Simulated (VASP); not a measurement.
# Os3Br (Pm-3m) in VASP: a series of runs

Runs on Os3Br. Level: PBE. Tasks: relaxation of cell and atoms, single point.

Program: VASP 6.6.1. These are calculated values, not measurements. Logs are shortened: lines on timing, memory, paths and dates and some standing lists are left out, and cuts for length are marked.

### Step 1. The cell of the first run

It takes space group Pm-3m (No. 221, cubic). The conventional cell has a = 4.082 Å, b = 4.082 Å, c = 4.082 Å, α = 90.00°, β = 90.00°, γ = 90.00°. Within 3.8 Å of Os (site symmetry 4/mmm) lie 8 Os at 2.89 Å and 4 Br at 2.89 Å. Br (site symmetry m-3m) has 12 Os at 2.89 Å within 3.8 Å.

### Step 2. Relaxation of cell and atoms, PBE

Input file INCAR:

```
PREC     = Accurate       # precision mode
ENCUT    = 600            # plane-wave cutoff, eV
EDIFF    = 1E-6           # SCF threshold, eV
ISMEAR   = 0              # smearing method
SIGMA    = 0.1            # smearing width, eV
LREAL    = False          # projectors in reciprocal space
LASPH    = True           # aspherical terms in the spheres
NELM     = 60             # most SCF steps
ALGO     = Normal         # electronic algorithm
ISIF     = 3              # what is computed and relaxed
LWAVE    = False          # write WAVECAR
LCHARG   = False          # write CHGCAR
GGA      = PE             # functional
IBRION   = 2              # ionic algorithm
NSW      = 90             # ionic steps
EDIFFG   = -0.04          # ionic threshold
```

Input file KPOINTS:

```
regular mesh
0
Gamma
  4 4 4
```

Input file POSCAR:

```
Os3Br
1.0
    4.0819265510      0.0000000000      0.0000000000
    0.0000000000      4.0819265510      0.0000000000
    0.0000000000      0.0000000000      4.0819265510
Os Br
3 1
Direct
    0.0000000000      0.5000000000      0.5000000000
    0.5000000000      0.0000000000      0.5000000000
    0.5000000000      0.5000000000      0.0000000000
    0.0000000000      0.0000000000      0.0000000000
```

Potentials or basis: VASP PAW PBE potentials, release 64 (Os, Br).

Command:

```sh
$ cat potpaw_PBE.64/Os/POTCAR potpaw_PBE.64/Br/POTCAR > POTCAR
$ mpirun -np 1 vasp_std > vasp.out
```

OUTCAR:

```text
PREC = Accurate
   ENCUT = 600
   EDIFF = 1E-6
   ISMEAR = 0
   LREAL = False
   LASPH = True
   NELM = 60
   ISIF = 3
   GGA = PE
   IBRION = 2
   NSW = 90
   EDIFFG = -0.04

 ion  position               nearest neighbor table
   1  0.000  0.500  0.500-   2 2.89   3 2.89   4 2.89   3 2.89   4 2.89   2 2.89   4 2.89   4 2.89
                             2 2.89   3 2.89   3 2.89   2 2.89
   2  0.500  0.000  0.500-   1 2.89   3 2.89   4 2.89   3 2.89   4 2.89   1 2.89   3 2.89   3 2.89
                             1 2.89   4 2.89   4 2.89   1 2.89
   3  0.500  0.500  0.000-   1 2.89   2 2.89   4 2.89   1 2.89   2 2.89   2 2.89   4 2.89   2 2.89
                             1 2.89   4 2.89   1 2.89   4 2.89
   4  0.000  0.000  0.000-   1 2.89   2 2.89   3 2.89   1 2.89   2 2.89   1 2.89   3 2.89   1 2.89
                             2 2.89   3 2.89   2 2.89   3 2.89

  LATTYP: Found a simple cubic cell.
 ALAT       =     4.0819265510

  Lattice vectors:

 A1 = (   4.0819265510,   0.0000000000,   0.0000000000)
 A2 = (   0.0000000000,   4.0819265510,   0.0000000000)
 A3 = (   0.0000000000,   0.0000000000,   4.0819265510)

Analysis of symmetry for initial positions (statically):
=====================================================================
 Subroutine PRICEL returns:
 Original cell was already a primitive cell.

 Routine SETGRP: Setting up the symmetry group for a
 simple cubic supercell.

 Subroutine GETGRP returns: Found 48 space group operations
 (whereof 48 operations were pure point group operations)
 out of a pool of 48 trial point group operations.

The static configuration has the point symmetry O_h .

Analysis of symmetry for dynamics (positions and initial velocities):
=====================================================================
 Subroutine PRICEL returns:
 Original cell was already a primitive cell.

 Routine SETGRP: Setting up the symmetry group for a
 simple cubic supercell.

 Subroutine GETGRP returns: Found 48 space group operations
 (whereof 48 operations were pure point group operations)
 out of a pool of 48 trial point group operations.

The dynamic configuration has the point symmetry O_h .

 Subroutine INISYM returns: Found 48 space group operations
 (whereof 48 operations are pure point group operations),
 and found     1 'primitive' translations

----------------------------------------------------------------------------------------

                                     Primitive cell

  volume of cell :      68.0136

  direct lattice vectors                    reciprocal lattice vectors
     4.081926551  0.000000000  0.000000000     0.244982360  0.000000000  0.000000000
[... 85 lines left out ...]
   PSTRESS=    0.0 pullay stress
   NELECT =      31.0000    total number of electrons
   NUPDOWN=      -1.0000    fix difference up-down
   EMIN   =  10.00;   EMAX   =-10.00  energy-range for DOS
   EFERMI =   0.00;   METHOD = LEGACY
   ISMEAR =     0;   SIGMA  =   0.10  broadening in eV -4-tet -1-fermi 0-gaus
   EFERMI_NEDOS =   21; number of points for ismear=-14 and -15
   IALGO  =     38    algorithm
   IMIX   =      4    mixing-type and parameters
     AMIX     =   0.40;   BMIX     =  1.00
     AMIX_MAG =   1.60;   BMIX_MAG =  1.00
  volume/ion in A,a.u.               =      17.00       114.74
  Fermi-wavevector in a.u.,A,eV,Ry     =   1.259883  2.380834 21.596597  1.587305
  Thomas-Fermi vector in A             =   2.393420
   LORBIT       =      0    0 simple, 1 ext, 2 COOP (PROOUT), +10 PAW based schemes
   GGA     = PE    functional components
   LHFCALC =     F    Hartree Fock is set to
   AEXX    =    0.0000 exact exchange contribution
   IVDW    =     0    specifies the selected vdW correction
   LEPSILON=     F    determine dielectric tensor
   LRPA    =     F    only Hartree local field effects (RPA)
 conjugate gradient relaxation of ions
 non-spin polarized calculation
 Gauss-broadening in eV      SIGMA  =   0.10
  energy-cutoff  :      600.00
  volume of cell :       68.01
 maximum number of plane-waves:      2301
 NGX is ok and might be reduce to    36

--------------------------------------- Ionic step        1  -------------------------------------------

 number of electron      31.0000001 magnetization

 Free energy of the ion-electron system (eV)
  ---------------------------------------------------
  ext. energy  EPLUGINS =         0.00000000
  ---------------------------------------------------
  free energy    TOTEN  =       -28.19799392 eV

  energy without entropy =      -28.17060998  energy(sigma->0) =      -28.18430195

------------------------ aborting loop because EDIFF is reached ----------------------------------------

  FORCE on cell =-STRESS in cart. coord.  units (eV):
  Direction    XX          YY          ZZ          XY          YZ          ZX
  --------------------------------------------------------------------------------------
  -------------------------------------------------------------------------------------
  Total       -7.7449107     -7.7449107     -7.7449107      0.0000000      0.0000000     -0.0000000
  in kB     -182.4447784   -182.4447784   -182.4447784      0.0000000      0.0000000     -0.0000000
  external PRESSURE =    -182.4447784 kB  Pullay stress =       0.0000000 kB
[... 25 lines left out ...]
--------------------------------------- Ionic step        2  -------------------------------------------

 number of electron      31.0000003 magnetization

 E-fermi :  11.7478     XC(G=0): -14.2254

 val. band max:       11.6927388065   @ k =   0.5000   0.2500   0.0000
 cond. band min:      11.7983208088   @ k =   0.2500   0.0000   0.0000
 fundamental gap:      0.1055820023
 Fermi energy:        11.7477758429

 k-point     1 :       0.0000    0.0000    0.0000
  band No.  band energies     occupation
      1      -8.8269      2.00000
      2       2.1480      2.00000
      3       4.5041      2.00000
      4       4.5041      2.00000
      5       4.5943      2.00000
      6       4.5943      2.00000
[... 322 lines left out ...]
--------------------------------------- Ionic step        5  -------------------------------------------

 number of electron      30.9999996 magnetization

 Free energy of the ion-electron system (eV)
  ---------------------------------------------------
  ext. energy  EPLUGINS =         0.00000000
  ---------------------------------------------------
  free energy    TOTEN  =       -28.58754550 eV

  energy without entropy =      -28.56575019  energy(sigma->0) =      -28.57664785

 E-fermi :   8.6930     XC(G=0): -13.1052

 val. band max:        8.6671754955   @ k =   0.5000   0.2500   0.0000
 cond. band min:       8.7020373335   @ k =   0.2500   0.0000   0.0000
 fundamental gap:      0.0348618379
 Fermi energy:         8.6929593555

 k-point     1 :       0.0000    0.0000    0.0000
  band No.  band energies     occupation
      1     -10.2123      2.00000
      2       0.8563      2.00000
      3       2.5036      2.00000
      4       2.5036      2.00000
      5       2.5036      2.00000
      6       3.2273      2.00000
[... 240 lines left out ...]
  FREE ENERGIE OF THE ION-ELECTRON SYSTEM (eV)
  ---------------------------------------------------
  free  energy   TOTEN  =       -28.5875454966 eV

  energy  without entropy=      -28.5657501941  energy(sigma->0) =      -28.57664785

 reached required accuracy - stopping structural energy minimisation
```

OSZICAR:

```text
N       E                     dE             d eps       ncg     rms          rms(c)
DAV:   1     0.234018632459E+03    0.23402E+03   -0.15137E+04   380   0.168E+03
DAV:   2    -0.264456711558E+01   -0.23666E+03   -0.22824E+03   386   0.490E+02
DAV:   3    -0.278892190320E+02   -0.25245E+02   -0.23443E+02   562   0.107E+02
[... 47 lines left out ...]
DAV:   2    -0.285876113180E+02    0.34127E-03   -0.60004E-04   416   0.181E-01    0.923E-02
DAV:   3    -0.285875438214E+02    0.67497E-04   -0.20660E-04   499   0.108E-01    0.316E-02
DAV:   4    -0.285875434474E+02    0.37397E-06   -0.18975E-05   453   0.275E-02    0.455E-02
DAV:   5    -0.285875460850E+02   -0.26376E-05   -0.51817E-06   424   0.195E-02    0.917E-03
DAV:   6    -0.285875454966E+02    0.58837E-06   -0.17563E-06   202   0.109E-02
   5 F= -.28587545E+02 E0= -.28576648E+02  d E =-.389552E+00
```

CONTCAR:

```text
Os3Br
   1.00000000000000
     3.9537643142877830    0.0000000000000000   -0.0000000000000000
     0.0000000000000000    3.9537643142877830    0.0000000000000000
     0.0000000000000000    0.0000000000000000    3.9537643142877830
  Os              Br
     3     1
Direct
     0.0000000000000000    0.5000000000000000    0.5000000000000000
     0.5000000000000000    0.0000000000000000    0.5000000000000000
     0.5000000000000000    0.5000000000000000    0.0000000000000000
     0.0000000000000000    0.0000000000000000    0.0000000000000000

  0.00000000E+00  0.00000000E+00  0.00000000E+00
  0.00000000E+00  0.00000000E+00  0.00000000E+00
  0.00000000E+00  0.00000000E+00  0.00000000E+00
  0.00000000E+00  0.00000000E+00  0.00000000E+00
```

Wall time 47 s (1 thread of Intel Xeon 6975P-C (Granite Rapids), shared host); peak memory 0.21 GiB.

What came out:

```yaml
Free_energy: -28.5875 eV
Relaxed_volume: 15.45 Å³/atom
Relaxed_cell: a = 3.954 Å, b = 3.954 Å, c = 3.954 Å, α = 90.00°, β = 90.00°, γ = 90.00°
Space_group_after_relaxing_to_0.1_Å: Pm-3m (No. 221)
Energy_gained_by_relaxing: 97.4 meV/atom
Ionic_steps: 5
Pressure_after_relaxing: 0.0 GPa
Band_gap_on_the_k_mesh: zero (an odd number of electrons rules out a gap without spin polarisation)
```

The path:
```
step  energy change (eV)  largest force (eV/Å)  pressure (GPa)  volume (Å³)
   1              0.0000                0.0000          -18.24        68.01
   2              1.8726                0.0000           79.18        50.68
   3             -0.3876                0.0000           -1.52        62.21
   4             -0.3894                0.0000           -0.43        61.92
   5             -0.3896                0.0000            0.04        61.81
```

Final structure:
```xyz
4
Lattice="3.9538 0.0000 0.0000 0.0000 3.9538 0.0000 0.0000 0.0000 3.9538" Properties=species:S:1:pos:R:3 pbc="T T T"
Os    0.0000    1.9769    1.9769
Os    1.9769    0.0000    1.9769
Os    1.9769    1.9769    0.0000
Br    0.0000    0.0000    0.0000
```

Levels at points of the mesh, in eV from the Fermi level:
```
           k point  band 14  band 15  band 16  band 17  band 18  band 19
(0.00, 0.00, 0.00)    -1.15     0.82     0.82     2.17     2.79     2.79
(0.50, 0.00, 0.00)    -1.45    -1.31    -0.61     1.03     1.03     1.06
(0.50, 0.50, 0.00)    -1.22    -1.17    -0.07     0.05     1.39     1.39
(0.50, 0.50, 0.50)    -1.38    -0.33    -0.33    -0.27     2.21     2.21
```

Caveat: the k points lie up to 0.40 Å⁻¹ apart in the final cell, too coarse for converged energies and pressures of a metal; spin-orbit coupling is left out, which moves the levels of the heavy elements.

### Step 3. Single point, PBE

This run uses another cell than the first one, of 15.44 Å³/atom.

Input file INCAR:

```
PREC = Accurate ; ENCUT = 520
EDIFF = 1E-6 ; ISMEAR = 0
SIGMA = 0.1 ; LREAL = False
LASPH = True ; NELM = 60
ALGO = Normal ; ISIF = 2
LWAVE = False ; LCHARG = False
GGA = PE ; NBANDS = 24
```

Input file KPOINTS:

```
Automatic mesh
0
Gamma
  12 12 12
```

Input file POSCAR:

```
Os3Br
1.0
    3.9526049890      0.0000000000      0.0000000000
    0.0000000000      3.9526049890      0.0000000000
    0.0000000000      0.0000000000      3.9526049890
Os Br
3 1
Direct
    0.0000000000      0.5000000000      0.5000000000
    0.5000000000      0.0000000000      0.5000000000
    0.5000000000      0.5000000000      0.0000000000
    0.0000000000      0.0000000000      0.0000000000
```

Potentials or basis: VASP PAW PBE potentials, release 64 (Os, Br).

Command:

```sh
$ cat potpaw_PBE.64/Os/POTCAR potpaw_PBE.64/Br/POTCAR > POTCAR
$ mpirun -np 1 vasp_std > vasp.out
```

OUTCAR:

```text
PREC = Accurate
   ENCUT = 520
   EDIFF = 1E-6
   ISMEAR = 0
   LREAL = False
   LASPH = True
   NELM = 60
   ISIF = 2
   GGA = PE

 ion  position               nearest neighbor table
   1  0.000  0.500  0.500-   2 2.79   3 2.79   4 2.79   3 2.79   4 2.79   2 2.79   4 2.79   4 2.79
                             2 2.79   3 2.79   3 2.79   2 2.79
   2  0.500  0.000  0.500-   1 2.79   3 2.79   4 2.79   3 2.79   4 2.79   1 2.79   3 2.79   3 2.79
                             1 2.79   4 2.79   4 2.79   1 2.79
   3  0.500  0.500  0.000-   1 2.79   2 2.79   4 2.79   1 2.79   2 2.79   2 2.79   4 2.79   2 2.79
                             1 2.79   4 2.79   1 2.79   4 2.79
   4  0.000  0.000  0.000-   1 2.79   2 2.79   3 2.79   1 2.79   2 2.79   1 2.79   3 2.79   1 2.79
                             2 2.79   3 2.79   2 2.79   3 2.79

  LATTYP: Found a simple cubic cell.
 ALAT       =     3.9526049890

  Lattice vectors:

 A1 = (   3.9526049890,   0.0000000000,   0.0000000000)
 A2 = (   0.0000000000,   3.9526049890,   0.0000000000)
 A3 = (   0.0000000000,   0.0000000000,   3.9526049890)

Analysis of symmetry for initial positions (statically):
=====================================================================
 Subroutine PRICEL returns:
 Original cell was already a primitive cell.

 Routine SETGRP: Setting up the symmetry group for a
 simple cubic supercell.

 Subroutine GETGRP returns: Found 48 space group operations
 (whereof 48 operations were pure point group operations)
 out of a pool of 48 trial point group operations.

The static configuration has the point symmetry O_h .

Analysis of symmetry for dynamics (positions and initial velocities):
=====================================================================
 Subroutine PRICEL returns:
 Original cell was already a primitive cell.

 Routine SETGRP: Setting up the symmetry group for a
 simple cubic supercell.

 Subroutine GETGRP returns: Found 48 space group operations
[... 127 lines left out ...]
     AMIX_MAG =   1.60;   BMIX_MAG =  1.00
  volume/ion in A,a.u.               =      15.44       104.18
  Fermi-wavevector in a.u.,A,eV,Ry     =   1.301104  2.458730 23.032913  1.692871
  Thomas-Fermi vector in A             =   2.432259
   LORBIT       =      0    0 simple, 1 ext, 2 COOP (PROOUT), +10 PAW based schemes
   GGA     = PE    functional components
   LHFCALC =     F    Hartree Fock is set to
   AEXX    =    0.0000 exact exchange contribution
   IVDW    =     0    specifies the selected vdW correction
   LEPSILON=     F    determine dielectric tensor
   LRPA    =     F    only Hartree local field effects (RPA)
 non-spin polarized calculation
 Gauss-broadening in eV      SIGMA  =   0.10
  energy-cutoff  :      520.00
  volume of cell :       61.75
 maximum number of plane-waves:      1743
 NGX is ok and might be reduce to    30

 number of electron      31.0000005 magnetization

 Free energy of the ion-electron system (eV)
  ---------------------------------------------------
  ext. energy  EPLUGINS =         0.00000000
  ---------------------------------------------------
  free energy    TOTEN  =       -28.56972605 eV

  energy without entropy =      -28.55201469  energy(sigma->0) =      -28.56087037

 E-fermi :   8.7116     XC(G=0): -13.1084

 val. band max:        8.7097063918   @ k =   0.1667   0.1667   0.1667
 cond. band min:       8.7171488611   @ k =   0.5000   0.4167   0.0000
 fundamental gap:      0.0074424693
 Fermi energy:         8.7116235643

 k-point     1 :       0.0000    0.0000    0.0000
  band No.  band energies     occupation
      1     -10.2486      2.00000
      2       0.8940      2.00000
      3       2.4740      2.00000
      4       2.4740      2.00000
      5       2.4740      2.00000
      6       3.2371      2.00000
[... 637 lines left out ...]
     23      15.0101      0.00000
     24      16.4064      0.00000

 [... further k-points ...]

------------------------ aborting loop because EDIFF is reached ----------------------------------------

  FORCE on cell =-STRESS in cart. coord.  units (eV):
  Direction    XX          YY          ZZ          XY          YZ          ZX
  --------------------------------------------------------------------------------------
  -------------------------------------------------------------------------------------
  Total        0.1012802      0.1012802      0.1012802      0.0000000      0.0000000      0.0000000
  in kB        2.6277553      2.6277553      2.6277553      0.0000000      0.0000000      0.0000000
  external PRESSURE =       2.6277553 kB  Pullay stress =       0.0000000 kB

 VOLUME and BASIS-vectors are now :
 -----------------------------------------------------------------------------
  energy-cutoff  :      520.00
  volume of cell :       61.75
      direct lattice vectors                 reciprocal lattice vectors
     3.952604989  0.000000000  0.000000000     0.252997707  0.000000000  0.000000000
     0.000000000  3.952604989  0.000000000     0.000000000  0.252997707  0.000000000
     0.000000000  0.000000000  3.952604989     0.000000000  0.000000000  0.252997707

 POSITION                                       TOTAL-FORCE (eV/Angst)
 -----------------------------------------------------------------------------------
      0.00000      1.97630      1.97630         0.000000      0.000000      0.000000
      1.97630      0.00000      1.97630         0.000000      0.000000      0.000000
      1.97630      1.97630      0.00000         0.000000      0.000000      0.000000
      0.00000      0.00000      0.00000         0.000000      0.000000      0.000000
 -----------------------------------------------------------------------------------
    total drift:                                0.000000      0.000000     -0.000000

  FREE ENERGIE OF THE ION-ELECTRON SYSTEM (eV)
  ---------------------------------------------------
  free  energy   TOTEN  =       -28.5697260497 eV

  energy  without entropy=      -28.5520146945  energy(sigma->0) =      -28.56087037
```

stdout:

```text
POSCAR found type information on POSCAR OsBr
 POSCAR found :  2 types and       4 ions
 scaLAPACK will be used
 LDA part: xc-table for (Slater+PW92), standard interpolation
 POSCAR, INCAR and KPOINTS ok, starting setup
 FFT: planning ... GRIDC
 FFT: planning ... GRID_SOFT
 FFT: planning ... GRID
 WAVECAR not read
 entering main loop
```

Wall time 58 s (1 thread of Intel Xeon 6975P-C (Granite Rapids), shared host); peak memory 0.24 GiB.

What came out:

```yaml
Free_energy: -28.5697 eV
Pressure: 0.3 GPa
Band_gap_on_the_k_mesh: zero (an odd number of electrons rules out a gap without spin polarisation)
```

Caveat: spin-orbit coupling is left out, which moves the levels of the heavy elements.

[end of part 1 of 2]

The gap in the log of VASP goes by the Fermi energy; the results here count the filled bands.